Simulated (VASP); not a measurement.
# Cr (R-3m) in VASP: single point with PBE

Aim: the single point of Cr with PBE.

Everything below comes from runs of VASP 6.6.1. Logs are shortened: lines on timing, memory, paths and dates and some standing lists are left out, and cuts for length are marked.

### Step 1. The cell of the first run

It takes space group R-3m (No. 166, trigonal). The conventional cell has a = 2.495 Å, b = 2.495 Å, c = 19.870 Å, α = 90.00°, β = 90.00°, γ = 120.00°. Cr (site symmetry -3m) has 12 Cr at 2.49 to 2.63 Å within 3.3 Å. Cr (site symmetry 3m) has 12 Cr at 2.49 to 2.64 Å within 3.3 Å.

### Step 2. Single point, PBE

Input file INCAR:

```
ALGO = Normal
EDIFF = 1E-6
ENCUT = 520
GGA = PE
ISIF = 2
ISMEAR = 0
LASPH = T
LCHARG = F
LREAL = F
LWAVE = F
NBANDS = 25
NELM = 100
PREC = Accurate
SIGMA = 0.1
```

Input file KPOINTS:

```
k-points
0
Gamma
  21 21 21
```

Input file POSCAR:

```
Cr
1.0
    1.2474372167      0.7202082129      6.6234599468
   -1.2474372167      0.7202082129      6.6234599468
    0.0000000000     -1.4404164258      6.6234599468
Cr
3
Direct
    0.0000000000      0.0000000000      0.0000000000
    0.2223976525      0.2223976525      0.2223976525
    0.7776023475      0.7776023475      0.7776023475
```

Potentials or basis: VASP PAW PBE potentials, release 64 (Cr_pv).

Launch:

```sh
$ cat potpaw_PBE.64/Cr_pv/POTCAR > POTCAR
$ mpirun -np 1 vasp_std > vasp.out
```

OUTCAR:

```text
EDIFF = 1E-6
   ENCUT = 520
   GGA = PE
   ISIF = 2
   ISMEAR = 0
   LASPH = T
   LREAL = F
   NELM = 100
   PREC = Accurate

 ion  position               nearest neighbor table
   1  0.000  0.000  0.000-   3 2.63   3 2.63   2 2.63   2 2.63   3 2.63   2 2.63
   2  0.222  0.222  0.222-   1 2.63   1 2.63   1 2.63   3 2.64   3 2.64   3 2.64
   3  0.778  0.778  0.778-   1 2.63   1 2.63   1 2.63   2 2.64   2 2.64   2 2.64

  LATTYP: Found a trigonal (rhomboedric) cell.
 ALAT       =     6.7782756765
 COS(alpha) =     0.9322625359

  Lattice vectors:

 A1 = (   1.2474372167,   0.7202082129,   6.6234599468)
 A2 = (  -1.2474372167,   0.7202082129,   6.6234599468)
 A3 = (   0.0000000000,  -1.4404164258,   6.6234599468)

Analysis of symmetry for initial positions (statically):
=====================================================================
 Subroutine PRICEL returns:
 Original cell was already a primitive cell.

 Routine SETGRP: Setting up the symmetry group for a
 trigonal (rhombohedral) supercell.

 Subroutine GETGRP returns: Found 12 space group operations
 (whereof 12 operations were pure point group operations)
 out of a pool of 12 trial point group operations.

The static configuration has the point symmetry D_3d.

Analysis of symmetry for dynamics (positions and initial velocities):
=====================================================================
 Subroutine PRICEL returns:
 Original cell was already a primitive cell.

 Routine SETGRP: Setting up the symmetry group for a
 trigonal (rhombohedral) supercell.

 Subroutine GETGRP returns: Found 12 space group operations
 (whereof 12 operations were pure point group operations)
 out of a pool of 12 trial point group operations.

The dynamic configuration has the point symmetry D_3d.

 Subroutine INISYM returns: Found 12 space group operations
 (whereof 12 operations are pure point group operations),
 and found     1 'primitive' translations

----------------------------------------------------------------------------------------

                                     Primitive cell

  volume of cell :      35.7037

  direct lattice vectors                    reciprocal lattice vectors
     1.247437217  0.720208213  6.623459947     0.400821775  0.231414560  0.050326164
    -1.247437217  0.720208213  6.623459947    -0.400821775  0.231414560  0.050326164
[... 83 lines left out ...]
   LSORBIT =      F    spin-orbit coupling
   LASPH  =      T    aspherical Exc in radial PAW
   ENCUT  =  520.0 eV  38.22 Ry    6.18 a.u.  12.60 12.60 12.60*2*pi/ulx,y,z
   NELM   =    100;   NELMIN=  2; NELMDL= -5     # of ELM steps
   EDIFF  = 0.1E-05   stopping-criterion for ELM
   LREAL  =      F    real-space projection
   EDIFFG = 0.1E-04   stopping-criterion for IOM
   NSW    =      0    number of steps for IOM
   IBRION =     -1    ionic relax: 0-MD 1-quasi-New 2-CG
   NFREE  =      0    steps in history (QN), initial steepest desc. (CG)
   ISIF   =      2    stress and relaxation
   ISYM   =      2    0-nonsym 1-usesym 2-fastsym
   POTIM  = 0.5000    time-step for ionic-motion
   TEBEG  =    0.0;   TEEND  =   0.0 temperature during run
   PSTRESS=    0.0 pullay stress
   NELECT =      36.0000    total number of electrons
   NUPDOWN=      -1.0000    fix difference up-down
   EMIN   =  10.00;   EMAX   =-10.00  energy-range for DOS
   EFERMI =   0.00;   METHOD = LEGACY
   ISMEAR =     0;   SIGMA  =   0.10  broadening in eV -4-tet -1-fermi 0-gaus
   EFERMI_NEDOS =   21; number of points for ismear=-14 and -15
   IALGO  =     38    algorithm
   IMIX   =      4    mixing-type and parameters
     AMIX     =   0.40;   BMIX     =  1.00
     AMIX_MAG =   1.60;   BMIX_MAG =  1.00
  volume/ion in A,a.u.               =      11.90        80.31
  Fermi-wavevector in a.u.,A,eV,Ry     =   1.641615  3.102203 36.666345  2.694900
  Thomas-Fermi vector in A             =   2.732056
   LORBIT       =      0    0 simple, 1 ext, 2 COOP (PROOUT), +10 PAW based schemes
   GGA     = PE    functional components
   LHFCALC =     F    Hartree Fock is set to
   AEXX    =    0.0000 exact exchange contribution
   IVDW    =     0    specifies the selected vdW correction
   LEPSILON=     F    determine dielectric tensor
   LRPA    =     F    only Hartree local field effects (RPA)
 non-spin polarized calculation
 Gauss-broadening in eV      SIGMA  =   0.10
  energy-cutoff  :      520.00
  volume of cell :       35.70
 maximum number of plane-waves:       982
   NGX = 25   NGY = 25   NGZ = 25

 number of electron      36.0000004 magnetization

 Free energy of the ion-electron system (eV)
  ---------------------------------------------------
  ext. energy  EPLUGINS =         0.00000000
  ---------------------------------------------------
  free energy    TOTEN  =       -27.37121716 eV

  energy without entropy =      -27.34606902  energy(sigma->0) =      -27.35864309

 E-fermi :  10.3907     XC(G=0): -13.4801

 val. band max:       10.3890426410   @ k =  -0.4762   0.0952   0.0476
 cond. band min:      10.3912402717   @ k =  -0.4762   0.4762   0.4286
 fundamental gap:      0.0021976307
 Fermi energy:        10.3907291324

 k-point     1 :       0.0000    0.0000    0.0000
  band No.  band energies     occupation
      1     -32.7073      2.00000
      2     -32.7054      2.00000
      3     -32.1876      2.00000
      4     -32.0455      2.00000
      5     -32.0455      2.00000
      6     -32.0342      2.00000
[... 661 lines left out ...]
     24      12.9966      0.00000
     25      13.2854      0.00000

 [... further k-points ...]

------------------------ aborting loop because EDIFF is reached ----------------------------------------

  FORCE on cell =-STRESS in cart. coord.  units (eV):
  Direction    XX          YY          ZZ          XY          YZ          ZX
  --------------------------------------------------------------------------------------
  -------------------------------------------------------------------------------------
  Total       -0.1068637     -0.1068637     -0.0759280      0.0000000      0.0000000      0.0000000
  in kB       -4.7954325     -4.7954325     -3.4072148      0.0000000      0.0000000      0.0000000
  external PRESSURE =      -4.3326933 kB  Pullay stress =       0.0000000 kB

 VOLUME and BASIS-vectors are now :
 -----------------------------------------------------------------------------
  energy-cutoff  :      520.00
  volume of cell :       35.70
      direct lattice vectors                 reciprocal lattice vectors
     1.247437217  0.720208213  6.623459947     0.400821775  0.231414560  0.050326164
    -1.247437217  0.720208213  6.623459947    -0.400821775  0.231414560  0.050326164
     0.000000000 -1.440416426  6.623459947     0.000000000 -0.462829120  0.050326164

 POSITION                                       TOTAL-FORCE (eV/Angst)
 -----------------------------------------------------------------------------------
      0.00000      0.00000      0.00000         0.000000      0.000000     -0.000000
      0.00000      0.00000      4.41913         0.000000      0.000000      0.001688
      0.00000      0.00000     15.45125         0.000000      0.000000     -0.001688
 -----------------------------------------------------------------------------------
    total drift:                               -0.000000     -0.000000      0.000000

  FREE ENERGIE OF THE ION-ELECTRON SYSTEM (eV)
  ---------------------------------------------------
  free  energy   TOTEN  =       -27.3712171625 eV

  energy  without entropy=      -27.3460690239  energy(sigma->0) =      -27.35864309
```

OSZICAR:

```text
N       E                     dE             d eps       ncg     rms          rms(c)
DAV:   1     0.411674667648E+03    0.41167E+03   -0.20553E+04 44606   0.178E+03
DAV:   2    -0.135349115573E+02   -0.42521E+03   -0.41563E+03 45097   0.523E+02
DAV:   3    -0.316258402802E+02   -0.18091E+02   -0.17501E+02 52858   0.124E+02
DAV:   4    -0.320727110361E+02   -0.44687E+00   -0.44296E+00 51793   0.185E+01
DAV:   5    -0.320860713121E+02   -0.13360E-01   -0.13350E-01 57715   0.310E+00    0.211E+01
DAV:   6    -0.274500166313E+02    0.46361E+01   -0.29058E+01 47445   0.507E+01    0.295E+00
DAV:   7    -0.274035926646E+02    0.46424E-01   -0.39466E-01 53465   0.655E+00    0.173E+00
DAV:   8    -0.274855333584E+02   -0.81941E-01   -0.73633E-01 60759   0.891E+00    0.380E+00
DAV:   9    -0.273714264305E+02    0.11411E+00   -0.56524E-01 62247   0.626E+00    0.273E-01
DAV:  10    -0.273712315586E+02    0.19487E-03   -0.89645E-03 50873   0.855E-01    0.138E-01
DAV:  11    -0.273712325946E+02   -0.10360E-05   -0.77432E-04 61191   0.264E-01    0.543E-02
DAV:  12    -0.273712245700E+02    0.80247E-05   -0.82175E-05 59885   0.112E-01    0.169E-02
DAV:  13    -0.273712175094E+02    0.70606E-05   -0.76506E-06 52909   0.305E-02    0.452E-03
DAV:  14    -0.273712171625E+02    0.34682E-06   -0.37751E-07 24393   0.725E-03
   1 F= -.27371217E+02 E0= -.27358643E+02  d E =-.251481E-01
```

Run time: 51 min. Hardware: 1 thread of Intel Xeon 6975P-C (Granite Rapids), shared host; peak memory 0.79 GiB.

Results:

* Free energy: -27.3712 eV
* Pressure: -0.4 GPa
* Band gap on the k mesh: zero (bands 18 and 19 overlap by 1.14 eV)

Stress tensor (GPa, compression positive):
```
-0.48  0.00  0.00
 0.00 -0.48  0.00
 0.00  0.00 -0.34
```

Levels at points of the mesh, in eV from the Fermi level:
| k point | band 16 | band 17 | band 18 | band 19 | band 20 | band 21 |
| --- | --- | --- | --- | --- | --- | --- |
| (0.00, 0.00, 0.00) | -0.40 | -0.40 | -0.31 | -0.31 | -0.09 | -0.09 |

Caveat: the run has no spin polarisation.
